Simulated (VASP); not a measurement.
# Ti (P6_3/mmc) in VASP: further runs

Runs on Ti. Level: PBEsol-based global hybrid with 25 % exact exchange. Tasks: single point.

Program: VASP 6.6.1. These are calculated values, not measurements. Logs are shortened: lines on timing, memory, paths and dates and some standing lists are left out, and cuts for length are marked.

**1. The cell of the first run**

The structure is hexagonal, space group P6_3/mmc (No. 194). Conventional cell: a = 3.008 Å, b = 3.008 Å, c = 4.772 Å, α = 90.00°, β = 90.00°, γ = 120.00°. Ti (site symmetry -6m2) has 12 Ti at 2.95 to 3.01 Å within 3.9 Å.

**2. Single point, PBEsol-based global hybrid with 25 % exact exchange**

Input file POSCAR:

```
Ti
1.0
    3.0078578261      0.0000000000      0.0000000000
   -1.5039289131      2.6048812885      0.0000000000
    0.0000000000      0.0000000000      4.7717880089
Ti
2
Direct
    0.6666666667      0.3333333333      0.7500000000
    0.3333333333      0.6666666667      0.2500000000
```

Input file INCAR.step1:

```
ALGO = Normal ; EDIFF = 1E-5
ENCUT = 520 ; GGA = PE
ISIF = 2 ; ISMEAR = -1
LASPH = True ; LREAL = False
LWAVE = True ; NBANDS = 19
NELM = 80 ; PREC = Accurate
SIGMA = 0.05
```

Input file INCAR.step2:

```
AEXX = 0.25 ; ALGO = Normal
EDIFF = 1E-6 ; ENCUT = 520
GGA = PS ; ISIF = 2
ISMEAR = -1 ; ISTART = 1
LASPH = True ; LCHARG = True
LELF = True ; LHFCALC = True
LREAL = False ; LVHAR = True
LWAVE = False ; NBANDS = 19
NELM = 80 ; PREC = Accurate
PRECFOCK = Normal ; SIGMA = 0.05
```

Input file KPOINTS:

```
k-points
0
Gamma
  5 5 3
```

Potentials or basis: VASP PAW PBE potentials, release 64 (Ti_sv).

On the command line:

```sh
cat potpaw_PBE.64/Ti_sv/POTCAR > POTCAR
cp INCAR.step1 INCAR
mpirun -np 1 vasp_std > vasp.out
cp INCAR.step2 INCAR
mpirun -np 1 vasp_std > vasp.out
```

OUTCAR:

```text
AEXX = 0.25
   EDIFF = 1E-6
   ENCUT = 520
   GGA = PS
   ISIF = 2
   ISMEAR = -1
   ISTART = 1
   LASPH = True
   LHFCALC = True
   LREAL = False
   NELM = 80
   PREC = Accurate
   PRECFOCK = Normal

 ion  position               nearest neighbor table
   1  0.667  0.333  0.750-
   2  0.333  0.667  0.250-

  LATTYP: Found a hexagonal cell.
 ALAT       =     3.0078578261
 C/A-ratio  =     1.5864406780

  Lattice vectors:

 A1 = (   3.0078578261,   0.0000000000,   0.0000000000)
 A2 = (  -1.5039289131,   2.6048812885,   0.0000000000)
 A3 = (   0.0000000000,   0.0000000000,   4.7717880089)

Analysis of symmetry for initial positions (statically):
=====================================================================
 Subroutine PRICEL returns:
 Original cell was already a primitive cell.

 Routine SETGRP: Setting up the symmetry group for a
 hexagonal supercell.

 Subroutine GETGRP returns: Found 24 space group operations
 (whereof 12 operations were pure point group operations)
 out of a pool of 24 trial point group operations.

The static configuration has the point symmetry D_3d.
 The point group associated with its full space group is D_6h.

Analysis of symmetry for dynamics (positions and initial velocities):
=====================================================================
 Subroutine PRICEL returns:
 Original cell was already a primitive cell.

 Routine SETGRP: Setting up the symmetry group for a
 hexagonal supercell.

 Subroutine GETGRP returns: Found 24 space group operations
 (whereof 12 operations were pure point group operations)
 out of a pool of 24 trial point group operations.

The dynamic configuration has the point symmetry D_3d.
 The point group associated with its full space group is D_6h.

 Subroutine INISYM returns: Found 24 space group operations
 (whereof 12 operations are pure point group operations),
 and found     1 'primitive' translations

----------------------------------------------------------------------------------------

                                     Primitive cell

  volume of cell :      37.3875

  direct lattice vectors                    reciprocal lattice vectors
     3.007857826  0.000000000  0.000000000     0.332462522  0.191947327  0.000000000
    -1.503928913  2.604881289  0.000000000     0.000000000  0.383894654  0.000000000
     0.000000000  0.000000000  4.771788009     0.000000000  0.000000000  0.209565052

  length of vectors
     3.007857826  3.007857826  4.771788009     0.383894654  0.383894654  0.209565052

  position of ions in fractional coordinates (direct lattice)
     0.666666667  0.333333333  0.750000000
     0.333333333  0.666666667  0.250000000

  ion indices of the primitive-cell ions
   primitive index   ion index
                 1           1
                 2           2

----------------------------------------------------------------------------------------

 KPOINTS: k-points

Automatic generation of k-mesh.
 Grid dimensions read from file:
 generate k-points for:    5    5    3

 Generating k-lattice:

  Cartesian coordinates                     Fractional coordinates (reciprocal lattice)
     0.066492504  0.038389465  0.000000000     0.200000000  0.000000000  0.000000000
     0.000000000  0.076778931  0.000000000     0.000000000  0.200000000  0.000000000
     0.000000000  0.000000000  0.069855017     0.000000000  0.000000000  0.333333333

  Length of vectors
     0.076778931  0.076778931  0.069855017

  Shift w.r.t. Gamma in fractional coordinates (k-lattice)
     0.000000000  0.000000000  0.000000000

 Subroutine IBZKPT returns following result:
 ===========================================

 Found     10 irreducible k-points:

 Following reciprocal coordinates:
            Coordinates               Weight
  0.000000  0.000000  0.000000      1.000000
  0.200000 -0.000000  0.000000      6.000000
  0.400000  0.000000  0.000000      6.000000
  0.200000  0.200000  0.000000      6.000000
  0.400000  0.200000  0.000000      6.000000
  0.000000  0.000000  0.333333      2.000000
  0.200000 -0.000000  0.333333     12.000000
  0.400000  0.000000  0.333333     12.000000
  0.200000  0.200000  0.333333     12.000000
  0.400000  0.200000  0.333333     12.000000
   k-points           NKPTS =     10   k-points in BZ     NKDIM =     75   number of bands    NBANDS=     19
   number of dos      NEDOS =    301   number of ions     NIONS =      2
   total plane-waves  NPLWV =  20736
   dimension x,y,z NGX =    24 NGY =   24 NGZ =   36
   dimension x,y,z NGXF=    48 NGYF=   48 NGZF=   72
   ions per type =               2
   NGX,Y,Z   is equivalent  to a cutoff of  13.26, 13.26, 12.54 a.u.
   NGXF,Y,Z  is equivalent  to a cutoff of  26.53, 26.53, 25.08 a.u.
 SYSTEM =  unknown system
   PREC   = accura    normal or accurate (medium, high low for compatibility)
   ISTART =      1    job   : 0-new  1-cont  2-samecut
   ICHARG =      0    charge: 1-file 2-atom 10-const
   ISPIN  =      1    spin polarized calculation?
   LNONCOLLINEAR =      F non collinear calculations
   LSORBIT =      F    spin-orbit coupling
   LASPH  =      T    aspherical Exc in radial PAW
   ENCUT  =  520.0 eV  38.22 Ry    6.18 a.u.   5.59  5.59  8.87*2*pi/ulx,y,z
   NELM   =     80;   NELMIN=  2; NELMDL=  0     # of ELM steps
   EDIFF  = 0.1E-05   stopping-criterion for ELM
   LREAL  =      F    real-space projection
   EDIFFG = 0.1E-04   stopping-criterion for IOM
   NSW    =      0    number of steps for IOM
   IBRION =     -1    ionic relax: 0-MD 1-quasi-New 2-CG
   NFREE  =      0    steps in history (QN), initial steepest desc. (CG)
   ISIF   =      2    stress and relaxation
   ISYM   =      3    0-nonsym 1-usesym 2-fastsym
   POTIM  = 0.5000    time-step for ionic-motion
   TEBEG  =    0.0;   TEEND  =   0.0 temperature during run
   PSTRESS=    0.0 pullay stress
   NELECT =      24.0000    total number of electrons
   NUPDOWN=      -1.0000    fix difference up-down
   EMIN   =  10.00;   EMAX   =-10.00  energy-range for DOS
   EFERMI =   0.00;   METHOD = LEGACY
   ISMEAR =    -1;   SIGMA  =   0.05  broadening in eV -4-tet -1-fermi 0-gaus
   EFERMI_NEDOS =   21; number of points for ismear=-14 and -15
   IALGO  =     38    algorithm
   IMIX   =      1    mixing-type and parameters
     AMIX     =   0.40;   BMIX     =  1.00
     AMIX_MAG =   1.60;   BMIX_MAG =  1.00
  volume/ion in A,a.u.               =      18.69       126.15
  Fermi-wavevector in a.u.,A,eV,Ry     =   1.412222  2.668714 27.135083  1.994372
  Thomas-Fermi vector in A             =   2.533993
   LORBIT       =      0    0 simple, 1 ext, 2 COOP (PROOUT), +10 PAW based schemes
   GGA     = PS    functional components
   LHFCALC =     T    Hartree Fock is set to
   PRECFOCK=normal    Normal, Fast or Accurate (Low or Medium for compatibility)
   ENCUT4O =  -1.0   cutoff for four orbital integrals eV
   NKREDX  =     1    reduce k-point grid by
   NKREDY  =     1    reduce k-point grid by
   NKREDZ  =     1    reduce k-point grid by
   AEXX    =    0.2500 exact exchange contribution
   HFSCREEN=    0.0000 screening length (either q_TF or 0.3 A-1)
   HFSCREENC=   0.0000 screening length for correlation (either q_TF or 0.3 A-1)
   ENCUTFOCK=  -1.0 apply spherical cutoff to Coloumb kernel
   IVDW    =     0    specifies the selected vdW correction
   LEPSILON=     F    determine dielectric tensor
   LRPA    =     F    only Hartree local field effects (RPA)
 non-spin polarized calculation
  energy-cutoff  :      520.00
  volume of cell :       37.39
 maximum number of plane-waves:      1026
 NGX is ok and might be reduce to    24

 number of electron      23.9999996 magnetization

 Free energy of the ion-electron system (eV)
  ---------------------------------------------------
  ext. energy  EPLUGINS =         0.00000000
  ---------------------------------------------------
  free energy    TOTEN  =       -21.48031441 eV

  energy without entropy =      -21.47000685  energy(sigma->0) =      -21.47516063

 E-fermi :   7.7381     XC(G=0):  -8.9088

 val. band max:        7.3342165701   @ k =   0.4000   0.2000   0.3333
 cond. band min:       7.7728863817   @ k =   0.2000  -0.0000   0.3333
 fundamental gap:      0.4386698116
 Fermi energy:         7.7381479657

 k-point     1 :       0.0000    0.0000    0.0000
  band No.  band energies     occupation
      1     -54.6832      2.00000
      2     -54.5721      2.00000
      3     -29.6478      2.00000
      4     -29.0691      2.00000
      5     -29.0691      2.00000
      6     -29.0293      2.00000
[... 11 lines left out ...]
     18      10.2044      0.00000
     19      11.6075      0.00000

 k-point     2 :       0.2000   -0.0000    0.0000
  band No.  band energies     occupation
      1     -54.6537      2.00000
      2     -54.5616      2.00000
      3     -29.5705      2.00000
      4     -29.2107      2.00000
      5     -29.1297      2.00000
      6     -29.1107      2.00000
[... 11 lines left out ...]
     18      10.3463      0.00000
     19      11.8836      0.00000

 k-point     3 :       0.4000    0.0000    0.0000
  band No.  band energies     occupation
      1     -54.5988      2.00000
      2     -54.5511      2.00000
      3     -29.4519      2.00000
      4     -29.4093      2.00000
      5     -29.3407      2.00000
      6     -29.1735      2.00000
[... 11 lines left out ...]
     18      11.6577      0.00000
     19      12.0901      0.00000

 k-point     4 :       0.2000    0.2000    0.0000
  band No.  band energies     occupation
      1     -54.6108      2.00000
      2     -54.5517      2.00000
      3     -29.4484      2.00000
      4     -29.3388      2.00000
      5     -29.3193      2.00000
      6     -29.1653      2.00000
[... 11 lines left out ...]
     18      11.7175      0.00000
     19      11.9016      0.00000

 k-point     5 :       0.4000    0.2000    0.0000
  band No.  band energies     occupation
      1     -54.5758      2.00000
      2     -54.5539      2.00000
      3     -29.4454      2.00000
      4     -29.3367      2.00000
      5     -29.3266      2.00000
      6     -29.2628      2.00000
[... 11 lines left out ...]
     18      11.8800      0.00000
     19      13.2050      0.00000

 k-point     6 :       0.0000    0.0000    0.3333
  band No.  band energies     occupation
      1     -54.6556      2.00000
      2     -54.6001      2.00000
      3     -29.4963      2.00000
      4     -29.1889      2.00000
      5     -29.0481      2.00000
      6     -29.0481      2.00000
[... 11 lines left out ...]
     18      10.8869      0.00000
     19      11.5887      0.00000

 k-point     7 :       0.2000   -0.0000    0.3333
  band No.  band energies     occupation
      1     -54.6307      2.00000
      2     -54.5847      2.00000
      3     -29.4770      2.00000
      4     -29.2712      2.00000
      5     -29.1550      2.00000
      6     -29.0843      2.00000
[... 11 lines left out ...]
     18      10.9035      0.00000
     19      11.6389      0.00000

 k-point     8 :       0.4000    0.0000    0.3333
  band No.  band energies     occupation
      1     -54.5868      2.00000
      2     -54.5629      2.00000
      3     -29.5343      2.00000
      4     -29.4617      2.00000
      5     -29.2286      2.00000
      6     -29.1400      2.00000
[... 11 lines left out ...]
     18      11.5737      0.00000
     19      11.8324      0.00000

 k-point     9 :       0.2000    0.2000    0.3333
  band No.  band energies     occupation
      1     -54.5959      2.00000
      2     -54.5664      2.00000
      3     -29.4816      2.00000
      4     -29.4056      2.00000
      5     -29.2061      2.00000
      6     -29.1963      2.00000
[... 11 lines left out ...]
     18      11.6378      0.00000
     19      12.0225      0.00000

 k-point    10 :       0.4000    0.2000    0.3333
  band No.  band energies     occupation
      1     -54.5702      2.00000
      2     -54.5592      2.00000
      3     -29.5073      2.00000
      4     -29.4608      2.00000
      5     -29.2906      2.00000
      6     -29.2027      2.00000
[... 11 lines left out ...]
     18      11.8002      0.00000
     19      13.4088      0.00000

------------------------ aborting loop because EDIFF is reached ----------------------------------------

  FORCE on cell =-STRESS in cart. coord.  units (eV):
  Direction    XX          YY          ZZ          XY          YZ          ZX
  --------------------------------------------------------------------------------------
  -------------------------------------------------------------------------------------
  Total       -2.9241388     -2.9241388     -3.4966213      0.0000000      0.0000000     -0.0000000
  in kB     -125.3089753   -125.3089753   -149.8417361      0.0000000      0.0000000     -0.0000000
  external PRESSURE =    -133.4865622 kB  Pullay stress =       0.0000000 kB

 VOLUME and BASIS-vectors are now :
 -----------------------------------------------------------------------------
  energy-cutoff  :      520.00
  volume of cell :       37.39
      direct lattice vectors                 reciprocal lattice vectors
     3.007857826  0.000000000  0.000000000     0.332462522  0.191947327  0.000000000
    -1.503928913  2.604881289  0.000000000     0.000000000  0.383894654  0.000000000
     0.000000000  0.000000000  4.771788009     0.000000000  0.000000000  0.209565052

 POSITION                                       TOTAL-FORCE (eV/Angst)
 -----------------------------------------------------------------------------------
      1.50393      0.86829      3.57884        -0.000000      0.000000      0.000000
     -0.00000      1.73659      1.19295         0.000000     -0.000000     -0.000000
 -----------------------------------------------------------------------------------
    total drift:                                0.000000      0.000003     -0.000003

  FREE ENERGIE OF THE ION-ELECTRON SYSTEM (eV)
  ---------------------------------------------------
  free  energy   TOTEN  =       -21.4803144071 eV

  energy  without entropy=      -21.4700068507  energy(sigma->0) =      -21.47516063
```

It took 18 min on 1 thread of Intel Xeon Platinum 8259CL at 2.50GHz (Skylake/Cascade Lake), shared host; peak memory 0.16 GiB.

Results:

```
Free energy            : -21.4803 eV
Pressure               : -13.3 GPa
Band gap on the k mesh : zero (bands 12 and 13 overlap by 1.70 eV)
```

Caveat: the k points lie up to 0.48 Å⁻¹ apart, too coarse for converged energies and pressures of a metal; the PAW data sets were made with another functional, which shifts forces and pressure a little.

**3. Single point, PBEsol-based global hybrid with 25 % exact exchange**

This run uses another cell than the first one, of 17.64 Å³/atom.

Input file POSCAR:

```
Ti
1.0
    2.9500000000      0.0000000000      0.0000000000
   -1.4750000000      2.5547749412      0.0000000000
    0.0000000000      0.0000000000      4.6800000000
Ti
2
Direct
    0.6666666667      0.3333333333      0.7500000000
    0.3333333333      0.6666666667      0.2500000000
```

Input file INCAR.step1:

```
SYSTEM = Ti
PREC = Accurate
ENCUT = 520
EDIFF = 1E-5
ISMEAR = -1
SIGMA = 0.05
LREAL = .FALSE.
LASPH = .TRUE.
NELM = 60
ALGO = Normal
ISIF = 2
LWAVE = .TRUE.
LCHARG = .FALSE.
GGA = PE
NBANDS = 19
```

Input file INCAR.step2:

```
SYSTEM = Ti
PREC = Accurate
ENCUT = 520
EDIFF = 1E-6
ISMEAR = -1
SIGMA = 0.05
LREAL = .FALSE.
LASPH = .TRUE.
NELM = 60
ALGO = Normal
ISIF = 2
LWAVE = .FALSE.
LCHARG = .FALSE.
GGA = PS
LHFCALC = .TRUE.
AEXX = 0.25
PRECFOCK = Normal
ISTART = 1
NBANDS = 19
```

Input file KPOINTS:

```
regular mesh
0
G
  6 6 3
  0 0 0
```

Potentials or basis: VASP PAW PBE potentials, release 64 (Ti_sv).

On the command line:

```sh
cat potpaw_PBE.64/Ti_sv/POTCAR > POTCAR
cp INCAR.step1 INCAR
mpirun -np 1 vasp_std > vasp.out
cp INCAR.step2 INCAR
mpirun -np 1 vasp_std > vasp.out
```

It took 45 min on 1 thread of Intel Xeon Platinum 8259CL at 2.50GHz (Skylake/Cascade Lake), shared host; peak memory 0.17 GiB.

It converged, with:

| Property | Result |
| --- | --- |
| Free energy | -21.6289 eV |
| Pressure | -6.9 GPa |
| Band gap on the k mesh | zero (bands 12 and 13 overlap by 1.87 eV) |

Stress tensor (GPa, compression positive):
```
-6.07  0.00  0.00
 0.00 -6.07  0.00
 0.00  0.00 -8.49
```

Levels at points of the mesh, in eV from the Fermi level:
```tsv
k point	band 10	band 11	band 12	band 13	band 14	band 15
(0.00, 0.00, 0.00)	-3.92	-0.37	1.21	1.21	1.52	1.98
(0.50, 0.00, 0.00)	-3.29	-2.82	-1.81	1.11	1.20	1.82
```

Caveat: the k points lie up to 0.45 Å⁻¹ apart, too coarse for converged energies and pressures of a metal; the PAW data sets were made with another functional, which shifts forces and pressure a little.

The gap in the log of VASP goes by the Fermi energy; the results here count the filled bands.